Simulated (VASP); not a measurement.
## K: single point with r2SCAN

K:

```
K
1.0
     0.00000    2.12399    2.12399
     2.12399    0.00000    2.12399
     2.12399    2.12399    0.00000
K
1
Cartesian
  0.0000 0.0000 0.0000
```

This isn't the form of K at room conditions, which is bcc.

```yaml
Program: VASP 6.6.1
Task: single point
Functional: r2SCAN
Potentials_or_basis: VASP PAW PBE potentials, release 64 (K_sv)
Cutoff: 550 eV
k_mesh: 9 × 9 × 9
Occupations: gaussian, width 0.05 eV
Spin: no spin polarisation
```

```
Pressure               : 40.2 GPa
Band gap on the k mesh : zero (an odd number of electrons rules out a gap without spin polarisation)
```

Levels at points of the mesh, in eV from the Fermi level:
```
           k point  band 3  band 4  band 5  band 6  band 7  band 8
(0.00, 0.00, 0.00)  -16.32  -16.32   -2.84    4.45    4.45    4.45
```

Wall time 26 s on 1 thread of Intel Xeon 8481C (shared host), peak memory 0.14 GiB.

Caveat: the cell stands under pressure; the PAW data sets were made with another functional, which shifts forces and pressure a little.
